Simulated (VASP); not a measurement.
# Hf (P6_3/mmc) in VASP: notebook, part 2 of 2

VASP 6.6.1.

## Step 3: Relaxation of cell and atoms, PBEsol

This run uses another cell than the first one, of 22.38 Å³/atom.

Contents of INCAR:

```
SYSTEM = Hf
PREC = Accurate ; ENCUT = 500
EDIFF = 1E-7 ; ISMEAR = -1
SIGMA = 0.05 ; LREAL = .False.
LASPH = .True. ; NELM = 120
ALGO = Normal ; ISIF = 3
LWAVE = .False. ; LCHARG = .False.
GGA = PS ; IBRION = 2
NSW = 80 ; EDIFFG = -0.02
GGA_COMPAT = .False. ; NELMIN = 4
```

Contents of KPOINTS:

```
regular mesh
0
Gamma
  9 9 5
  0 0 0
```

Contents of POSCAR:

```
Hf
1.0
    3.1967000000      0.0000000000      0.0000000000
   -1.5983500000      2.7684234100      0.0000000000
    0.0000000000      0.0000000000      5.0578000000
Hf
2
Direct
    0.3333333333      0.6666666667      0.2500000000
    0.6666666667      0.3333333333      0.7500000000
```

Potentials or basis: VASP PAW PBE potentials, release 64 (Hf_pv).

The run is started by

```sh
> cat potpaw_PBE.64/Hf_pv/POTCAR > POTCAR
> mpirun -np 1 vasp_std > vasp.out
```

OUTCAR:

```text
SYSTEM = Hf
   PREC = Accurate
   ENCUT = 500
   EDIFF = 1E-7
   ISMEAR = -1
   LREAL = .False.
   LASPH = .True.
   NELM = 120
   ISIF = 3
   GGA = PS
   IBRION = 2
   NSW = 80
   EDIFFG = -0.02
   NELMIN = 4

 ion  position               nearest neighbor table
   1  0.333  0.667  0.250-   2 3.13   2 3.13   2 3.13   2 3.13   2 3.13   2 3.13
   2  0.667  0.333  0.750-   1 3.13   1 3.13   1 3.13   1 3.13   1 3.13   1 3.13

  LATTYP: Found a hexagonal cell.
 ALAT       =     3.1967000000
 C/A-ratio  =     1.5821941377

  Lattice vectors:

 A1 = (   3.1967000000,   0.0000000000,   0.0000000000)
 A2 = (  -1.5983500000,   2.7684234100,   0.0000000000)
 A3 = (   0.0000000000,   0.0000000000,   5.0578000000)

Analysis of symmetry for initial positions (statically):
=====================================================================
 Subroutine PRICEL returns:
 Original cell was already a primitive cell.

 Routine SETGRP: Setting up the symmetry group for a
 hexagonal supercell.

 Subroutine GETGRP returns: Found 24 space group operations
 (whereof 12 operations were pure point group operations)
 out of a pool of 24 trial point group operations.

The static configuration has the point symmetry D_3d.
 The point group associated with its full space group is D_6h.

Analysis of symmetry for dynamics (positions and initial velocities):
=====================================================================
 Subroutine PRICEL returns:
 Original cell was already a primitive cell.

 Routine SETGRP: Setting up the symmetry group for a
 hexagonal supercell.

 Subroutine GETGRP returns: Found 24 space group operations
 (whereof 12 operations were pure point group operations)
 out of a pool of 24 trial point group operations.

The dynamic configuration has the point symmetry D_3d.
 The point group associated with its full space group is D_6h.

 Subroutine INISYM returns: Found 24 space group operations
 (whereof 12 operations are pure point group operations),
[... 138 lines left out ...]

 Free energy of the ion-electron system (eV)
  ---------------------------------------------------
  ext. energy  EPLUGINS =         0.00000000
  ---------------------------------------------------
  free energy    TOTEN  =       -20.99455737 eV

  energy without entropy =      -20.98406107  energy(sigma->0) =      -20.98930922

------------------------ aborting loop because EDIFF is reached ----------------------------------------

  FORCE on cell =-STRESS in cart. coord.  units (eV):
  Direction    XX          YY          ZZ          XY          YZ          ZX
  --------------------------------------------------------------------------------------
  -------------------------------------------------------------------------------------
  Total       -1.1475717     -1.1475717     -1.3073884      0.0000000      0.0000000      0.0000000
  in kB      -41.0765879    -41.0765880    -46.7971239      0.0000000      0.0000000      0.0000000
  external PRESSURE =     -42.9834333 kB  Pullay stress =       0.0000000 kB
[... 59 lines left out ...]
--------------------------------------- Ionic step        3  -------------------------------------------

 number of electron      19.9999996 magnetization

 Free energy of the ion-electron system (eV)
  ---------------------------------------------------
  ext. energy  EPLUGINS =         0.00000000
  ---------------------------------------------------
  free energy    TOTEN  =       -21.01852560 eV

  energy without entropy =      -21.00802623  energy(sigma->0) =      -21.01327592

 E-fermi :   5.0649     XC(G=0): -11.5684

 val. band max:        5.0107650417   @ k =   0.0000   0.0000   0.4000
 cond. band min:       5.1234685470   @ k =   0.2222   0.2222   0.4000
 fundamental gap:      0.1127035054
 Fermi energy:         5.0648744915

 k-point     1 :       0.0000    0.0000    0.0000
  band No.  band energies     occupation
      1     -25.9849      2.00000
      2     -25.1287      2.00000
      3     -25.1287      2.00000
      4     -24.9883      2.00000
      5     -24.9819      2.00000
      6     -24.9819      2.00000
      7      -2.4911      2.00000
      8       1.1956      2.00000
      9       5.8523      0.00000
     10       6.2016      0.00000
     11       6.2016      0.00000
     12       6.5113      0.00000
     13       7.0705      0.00000
     14       7.0705      0.00000
[... 377 lines left out ...]
      1     -25.6327      2.00000
      2     -25.6327      2.00000
      3     -25.6318      2.00000
      4     -25.3716      2.00000
      5     -25.2633      2.00000
      6     -25.2633      2.00000
      7       2.9342      2.00000
      8       3.2051      2.00000
      9       3.2051      2.00000
     10       3.6032      2.00000
     11       5.1866      0.16124
     12       5.1866      0.16124
     13       7.1258      0.00000
     14       9.7337      0.00000

 [... further k-points ...]

------------------------ aborting loop because EDIFF is reached ----------------------------------------

  FORCE on cell =-STRESS in cart. coord.  units (eV):
  Direction    XX          YY          ZZ          XY          YZ          ZX
  --------------------------------------------------------------------------------------
  -------------------------------------------------------------------------------------
  Total       -0.0330971     -0.0330971      0.0200990      0.0000000      0.0000000      0.0000000
  in kB       -1.2317249     -1.2317249      0.7479936      0.0000000      0.0000000      0.0000000
  external PRESSURE =      -0.5718187 kB  Pullay stress =       0.0000000 kB
[... 17 lines left out ...]
  FREE ENERGIE OF THE ION-ELECTRON SYSTEM (eV)
  ---------------------------------------------------
  free  energy   TOTEN  =       -21.0185256044 eV

  energy  without entropy=      -21.0080262309  energy(sigma->0) =      -21.01327592

 reached required accuracy - stopping structural energy minimisation
```

CONTCAR:

```text
Hf
   1.00000000000000
     3.1573108682949731   -0.0000000000000000    0.0000000000000000
    -1.5786554341474865    2.7343114212467707   -0.0000000000000000
    -0.0000000000000000    0.0000000000000000    4.9867995697926863
  Hf
     2
Direct
     0.3333333332999970    0.6666666667000030    0.2500000000000000
     0.6666666667000030    0.3333333332999970    0.7500000000000000

  0.00000000E+00  0.00000000E+00  0.00000000E+00
  0.00000000E+00  0.00000000E+00  0.00000000E+00
```

Wall time 36 s (1 thread of Intel Xeon (Emerald Rapids), shared host); peak memory 0.17 GiB.

Results:

```yaml
Free_energy: -21.0185 eV
Relaxed_volume: 21.53 Å³/atom
Relaxed_cell: a = 3.157 Å, b = 3.157 Å, c = 4.987 Å, α = 90.00°, β = 90.00°, γ = 120.00°
Space_group_after_relaxing_to_0.1_Å: P6_3/mmc (No. 194)
Energy_gained_by_relaxing: 12.0 meV/atom
Ionic_steps: 3
Pressure_after_relaxing: -0.1 GPa
Band_gap_on_the_k_mesh: zero (bands 10 and 11 overlap by 1.51 eV)
```

Stress tensor (GPa, compression positive):
```
-0.12  0.00  0.00
 0.00 -0.12  0.00
 0.00  0.00  0.07
```

Step by step:
```
step  energy change (eV)  largest force (eV/Å)  pressure (GPa)  volume (Å³)
   1              0.0000                0.0000           -4.30        44.76
   2              0.0146                0.0000            6.22        40.98
   3             -0.0240                0.0000           -0.06        43.05
```

Final structure:
```
Hf
1.0
     3.15731    0.00000    0.00000
    -1.57866    2.73431    0.00000
     0.00000    0.00000    4.98680
Hf
2
Direct
  0.33333 0.66667 0.25000
  0.66667 0.33333 0.75000
```

Caveat: the PAW data sets were made with another functional, which shifts forces and pressure a little; spin-orbit coupling is left out, which moves the levels of the heavy elements.

The gap in the log of VASP goes by the Fermi energy; the results here count the filled bands.